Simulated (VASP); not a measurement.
# Ru (P6_3/mmc) in VASP: notebook

Ru is run at these levels: r2SCAN; tasks: single point.

Everything below comes from runs of VASP 6.6.1. Logs are shortened: lines on timing, memory, paths and dates and some standing lists are left out, and cuts for length are marked.

## (1) The cell of the first run

The structure is hexagonal, space group P6_3/mmc (No. 194). Conventional cell: a = 2.702 Å, b = 2.702 Å, c = 4.266 Å, α = 90.00°, β = 90.00°, γ = 120.00°. Ru (site symmetry -6m2) has 12 Ru at 2.64 to 2.70 Å within 3.5 Å.

## (2) Single point, r2SCAN

Contents of POSCAR:

```
Ru
1.0
    2.7023482466      0.0000000000      0.0000000000
   -1.3511741233      2.3403022314      0.0000000000
    0.0000000000      0.0000000000      4.2659655344
Ru
2
Direct
    0.3333333333      0.6666666667      0.2500000000
    0.6666666667      0.3333333333      0.7500000000
```

Contents of INCAR.step1:

```
SYSTEM = Ru
  PREC = Accurate
  ENCUT = 520
  ISMEAR = 0
  SIGMA = 0.1
  LREAL = .FALSE.
  LASPH = .TRUE.
  NELM = 80
  NBANDS = 21
  GGA = PE
  ALGO = Normal
  EDIFF = 1E-4
  LWAVE = .TRUE.
  LCHARG = .FALSE.
```

Contents of INCAR.step2:

```
SYSTEM = Ru
  PREC = Accurate
  ENCUT = 520
  EDIFF = 1E-6
  ISMEAR = 0
  SIGMA = 0.1
  LREAL = .FALSE.
  LASPH = .TRUE.
  NELM = 80
  ALGO = Normal
  ISIF = 2
  LWAVE = .FALSE.
  LCHARG = .FALSE.
  METAGGA = R2SCAN
  LMIXTAU = .TRUE.
  NBANDS = 21
  ISTART = 1
```

Contents of KPOINTS:

```
Automatic mesh
0
G
  18 18 10
  0 0 0
```

Potentials or basis: VASP PAW PBE potentials, release 64 (Ru_pv).

The run is started by

```
> cat potpaw_PBE.64/Ru_pv/POTCAR > POTCAR
> cp INCAR.step1 INCAR
> mpirun -np 1 vasp_std > vasp.out
> cp INCAR.step2 INCAR
> mpirun -np 1 vasp_std > vasp.out
```

OUTCAR:

```text
SYSTEM = Ru
   PREC = Accurate
   ENCUT = 520
   EDIFF = 1E-6
   ISMEAR = 0
   LREAL = .FALSE.
   LASPH = .TRUE.
   NELM = 80
   ISIF = 2
   METAGGA = R2SCAN
   ISTART = 1

 ion  position               nearest neighbor table
   1  0.333  0.667  0.250-   2 2.64   2 2.64   2 2.64   2 2.64   2 2.64   2 2.64
   2  0.667  0.333  0.750-   1 2.64   1 2.64   1 2.64   1 2.64   1 2.64   1 2.64

  LATTYP: Found a hexagonal cell.
 ALAT       =     2.7023482466
 C/A-ratio  =     1.5786142810

  Lattice vectors:

 A1 = (   2.7023482466,   0.0000000000,   0.0000000000)
 A2 = (  -1.3511741233,   2.3403022314,   0.0000000000)
 A3 = (   0.0000000000,   0.0000000000,   4.2659655344)

Analysis of symmetry for initial positions (statically):
=====================================================================
 Subroutine PRICEL returns:
 Original cell was already a primitive cell.

 Routine SETGRP: Setting up the symmetry group for a
 hexagonal supercell.

 Subroutine GETGRP returns: Found 24 space group operations
 (whereof 12 operations were pure point group operations)
 out of a pool of 24 trial point group operations.

The static configuration has the point symmetry D_3d.
 The point group associated with its full space group is D_6h.

Analysis of symmetry for dynamics (positions and initial velocities):
=====================================================================
 Subroutine PRICEL returns:
 Original cell was already a primitive cell.

 Routine SETGRP: Setting up the symmetry group for a
 hexagonal supercell.

 Subroutine GETGRP returns: Found 24 space group operations
 (whereof 12 operations were pure point group operations)
 out of a pool of 24 trial point group operations.

The dynamic configuration has the point symmetry D_3d.
 The point group associated with its full space group is D_6h.

 Subroutine INISYM returns: Found 24 space group operations
 (whereof 12 operations are pure point group operations),
 and found     1 'primitive' translations

----------------------------------------------------------------------------------------

                                     Primitive cell

  volume of cell :      26.9793

  direct lattice vectors                    reciprocal lattice vectors
     2.702348247  0.000000000  0.000000000     0.370048531  0.213647619  0.000000000
    -1.351174123  2.340302231  0.000000000     0.000000000  0.427295238  0.000000000
     0.000000000  0.000000000  4.265965534     0.000000000  0.000000000  0.234413521

  length of vectors
[... 74 lines left out ...]
   ISTART =      1    job   : 0-new  1-cont  2-samecut
   ICHARG =      0    charge: 1-file 2-atom 10-const
   ISPIN  =      1    spin polarized calculation?
   LNONCOLLINEAR =      F non collinear calculations
   LSORBIT =      F    spin-orbit coupling
   LASPH  =      T    aspherical Exc in radial PAW
   ENCUT  =  520.0 eV  38.22 Ry    6.18 a.u.   5.02  5.02  7.93*2*pi/ulx,y,z
   NELM   =     80;   NELMIN=  2; NELMDL=  0     # of ELM steps
   EDIFF  = 0.1E-05   stopping-criterion for ELM
   LREAL  =      F    real-space projection
[... 7 lines left out ...]
   TEBEG  =    0.0;   TEEND  =   0.0 temperature during run
   PSTRESS=    0.0 pullay stress
   NELECT =      28.0000    total number of electrons
   NUPDOWN=      -1.0000    fix difference up-down
   EMIN   =  10.00;   EMAX   =-10.00  energy-range for DOS
   EFERMI =   0.00;   METHOD = LEGACY
   ISMEAR =     0;   SIGMA  =   0.10  broadening in eV -4-tet -1-fermi 0-gaus
   EFERMI_NEDOS =   21; number of points for ismear=-14 and -15
   IALGO  =     38    algorithm
   IMIX   =      4    mixing-type and parameters
     AMIX     =   0.40;   BMIX     =  1.00
     AMIX_MAG =   1.60;   BMIX_MAG =  1.00
  volume/ion in A,a.u.               =      13.49        91.03
  Fermi-wavevector in a.u.,A,eV,Ry     =   1.657489  3.132200 37.378872  2.747270
  Thomas-Fermi vector in A             =   2.745233
   LORBIT       =      0    0 simple, 1 ext, 2 COOP (PROOUT), +10 PAW based schemes
   METAGGA = R2SCAN    functional components
   LHFCALC =     F    Hartree Fock is set to
   AEXX    =    0.0000 exact exchange contribution
   IVDW    =     0    specifies the selected vdW correction
   LEPSILON=     F    determine dielectric tensor
   LRPA    =     F    only Hartree local field effects (RPA)
 non-spin polarized calculation
 Gauss-broadening in eV      SIGMA  =   0.10
  energy-cutoff  :      520.00
  volume of cell :       26.98
 maximum number of plane-waves:       744
 NGX is ok and might be reduce to    20

 number of electron      28.0000004 magnetization

 Free energy of the ion-electron system (eV)
  ---------------------------------------------------
  ext. energy  EPLUGINS =         0.00000000
  ---------------------------------------------------
  free energy    TOTEN  =       -50.85894006 eV

  energy without entropy =      -50.85013393  energy(sigma->0) =      -50.85453700

 E-fermi :  12.8391     XC(G=0): -15.4529

 val. band max:       12.8382156556   @ k =   0.1667   0.1111   0.3000
 cond. band min:      12.8621158618   @ k =   0.0556   0.0000   0.1000
 fundamental gap:      0.0239002062
 Fermi energy:        12.8391170944

 k-point     1 :       0.0000    0.0000    0.0000
  band No.  band energies     occupation
      1     -32.2680      2.00000
      2     -31.2396      2.00000
      3     -31.2396      2.00000
      4     -31.0506      2.00000
      5     -31.0506      2.00000
      6     -31.0020      2.00000
[... 565 lines left out ...]
     20      21.2575      0.00000
     21      24.6521      0.00000

 [... further k-points ...]

------------------------ aborting loop because EDIFF is reached ----------------------------------------

  FORCE on cell =-STRESS in cart. coord.  units (eV):
  Direction    XX          YY          ZZ          XY          YZ          ZX
  --------------------------------------------------------------------------------------
  -------------------------------------------------------------------------------------
  Total        0.2507286      0.2507286      0.2782248      0.0000000      0.0000000     -0.0000000
  in kB       14.8896273     14.8896273     16.5225021      0.0000000      0.0000000     -0.0000000
  external PRESSURE =      15.4339189 kB  Pullay stress =       0.0000000 kB

 VOLUME and BASIS-vectors are now :
 -----------------------------------------------------------------------------
  energy-cutoff  :      520.00
  volume of cell :       26.98
      direct lattice vectors                 reciprocal lattice vectors
     2.702348247  0.000000000  0.000000000     0.370048531  0.213647619  0.000000000
    -1.351174123  2.340302231  0.000000000     0.000000000  0.427295238  0.000000000
     0.000000000  0.000000000  4.265965534     0.000000000  0.000000000  0.234413521

 POSITION                                       TOTAL-FORCE (eV/Angst)
 -----------------------------------------------------------------------------------
     -0.00000      1.56020      1.06649        -0.000000      0.000000      0.000000
      1.35117      0.78010      3.19947         0.000000      0.000000      0.000000
 -----------------------------------------------------------------------------------
    total drift:                               -0.000000      0.000000     -0.000000

  FREE ENERGIE OF THE ION-ELECTRON SYSTEM (eV)
  ---------------------------------------------------
  free  energy   TOTEN  =       -50.8589400615 eV

  energy  without entropy=      -50.8501339348  energy(sigma->0) =      -50.85453700
```

Wall time 13 min (1 thread of AMD EPYC 7R13, shared host); peak memory 0.19 GiB.

What came out:

```yaml
Free_energy: -50.8589 eV
Pressure: 1.5 GPa
Band_gap_on_the_k_mesh: zero (bands 14 and 15 overlap by 3.29 eV)
```

Stress tensor (GPa, compression positive):
```
1.49 0.00 0.00
0.00 1.49 0.00
0.00 0.00 1.65
```

Caveat: the PAW data sets were made with another functional, which shifts forces and pressure a little.

## (3) Single point, r2SCAN

POSCAR is that of step 2.

Contents of INCAR.step1:

```
PREC     = Accurate       # precision mode
ENCUT    = 520            # plane-wave cutoff, eV
ISMEAR   = 0              # smearing method
SIGMA    = 0.1            # smearing width, eV
LREAL    = F              # projectors in reciprocal space
LASPH    = T              # aspherical terms in the spheres
NELM     = 60             # most SCF steps
NBANDS   = 21             # bands
GGA      = PE             # functional
ALGO     = Normal         # electronic algorithm
EDIFF    = 1E-4           # SCF threshold, eV
LWAVE    = T              # write WAVECAR
LCHARG   = F              # write CHGCAR
```

Contents of INCAR.step2:

```
PREC     = Accurate       # precision mode
ENCUT    = 520            # plane-wave cutoff, eV
EDIFF    = 1E-7           # SCF threshold, eV
ISMEAR   = 0              # smearing method
SIGMA    = 0.1            # smearing width, eV
LREAL    = F              # projectors in reciprocal space
LASPH    = T              # aspherical terms in the spheres
NELM     = 60             # most SCF steps
ALGO     = Normal         # electronic algorithm
ISIF     = 2              # what is computed and relaxed
LWAVE    = F              # write WAVECAR
LCHARG   = F              # write CHGCAR
METAGGA  = R2SCAN         # meta-GGA
LMIXTAU  = T            
NBANDS   = 21             # bands
ISTART   = 1
```

Contents of KPOINTS:

```
Automatic mesh
0
Gamma
  18 18 10
```

Potentials or basis: VASP PAW PBE potentials, release 64 (Ru_pv).

The run is started by

```
> cat potpaw_PBE.64/Ru_pv/POTCAR > POTCAR
> cp INCAR.step1 INCAR
> mpirun -np 1 vasp_std > vasp.out
> cp INCAR.step2 INCAR
> mpirun -np 1 vasp_std > vasp.out
```

Wall time 15 min (1 thread of AMD EPYC 7R13, shared host); peak memory 0.19 GiB.

The run converged. Its results:

```yaml
Free_energy: -50.8589 eV
Pressure: 1.5 GPa
Band_gap_on_the_k_mesh: zero (bands 14 and 15 overlap by 3.29 eV)
```

Stress tensor (GPa, compression positive):
```
1.49 0.00 0.00
0.00 1.49 0.00
0.00 0.00 1.65
```

Levels at points of the mesh, in eV from the Fermi level:
```tsv
k point	band 10	band 11	band 12	band 13	band 14	band 15	band 16	band 17	band 18	band 19
(0.00, 0.00, 0.00)	-2.72	-2.51	-2.00	-2.00	-1.48	-1.48	1.25	1.25	1.40	8.42
(0.50, 0.00, 0.00)	-3.19	-2.17	-1.88	-1.57	1.49	1.93	2.03	4.27	6.46	8.42
(0.00, 0.00, 0.50)	-2.91	-2.91	-2.91	-2.83	-2.83	0.58	0.58	0.58	0.58	8.42
(0.50, 0.00, 0.50)	-4.77	-1.12	-1.12	0.48	0.48	1.76	1.76	3.57	3.57	8.42
```

Caveat: the PAW data sets were made with another functional, which shifts forces and pressure a little.

## (4) Single point, r2SCAN (13.89 Å³/atom)

This run uses another cell than the first one, of 13.89 Å³/atom.

Contents of POSCAR:

```
Ru
1.0
    2.7304834818      0.0000000000      0.0000000000
   -1.3652417409      2.3646680598      0.0000000000
    0.0000000000      0.0000000000      4.3038595459
Ru
2
Direct
    0.3333333333      0.6666666667      0.2500000000
    0.6666666667      0.3333333333      0.7500000000
```

Contents of INCAR.step1:

```
SYSTEM = Ru
  PREC = Accurate
  ENCUT = 520
  ISMEAR = 0
  SIGMA = 0.1
  LREAL = .False.
  LASPH = .True.
  NELM = 60
  NBANDS = 21
  GGA = PE
  ALGO = Normal
  EDIFF = 1E-4
  LWAVE = .True.
  LCHARG = .False.
```

Contents of INCAR.step2:

```
SYSTEM = Ru
  PREC = Accurate
  ENCUT = 520
  EDIFF = 1E-6
  ISMEAR = 0
  SIGMA = 0.1
  LREAL = .False.
  LASPH = .True.
  NELM = 60
  ALGO = Normal
  ISIF = 2
  LWAVE = .False.
  LCHARG = .False.
  METAGGA = R2SCAN
  LMIXTAU = .True.
  NBANDS = 21
  ISTART = 1
```

Contents of KPOINTS:

```
Automatic mesh
0
Gamma
  18 18 10
  0 0 0
```

The run is started by

```
> cat potpaw_PBE.64/Ru_pv/POTCAR > POTCAR
> cp INCAR.step1 INCAR
> mpirun -np 1 vasp_std > vasp.out
> cp INCAR.step2 INCAR
> mpirun -np 1 vasp_std > vasp.out
```

It took 13 min on 1 thread of AMD EPYC 7R13, shared host; peak memory 0.19 GiB.

The run converged. Its results:

```
Free energy            : -50.8425 eV
Pressure               : -8.0 GPa
Band gap on the k mesh : zero (bands 14 and 15 overlap by 3.15 eV)
```

Stress tensor (GPa, compression positive):
```
-8.02  0.00  0.00
 0.00 -8.02  0.00
 0.00  0.00 -7.86
```

Levels at points of the mesh, in eV from the Fermi level:
| k point | band 12 | band 13 | band 14 | band 15 | band 16 | band 17 |
| --- | --- | --- | --- | --- | --- | --- |
| (0.00, 0.00, 0.00) | -1.92 | -1.92 | -1.43 | -1.43 | 1.20 | 1.20 |
| (0.50, 0.00, 0.00) | -1.84 | -1.50 | 1.41 | 1.83 | 1.93 | 4.10 |
| (0.00, 0.00, 0.50) | -2.79 | -2.72 | -2.72 | 0.55 | 0.55 | 0.55 |
| (0.50, 0.00, 0.50) | -1.08 | 0.45 | 0.45 | 1.67 | 1.67 | 3.45 |

Caveat: the cell stands under tension; the PAW data sets were made with another functional, which shifts forces and pressure a little.

The gap in the log of VASP goes by the Fermi energy; the results here count the filled bands.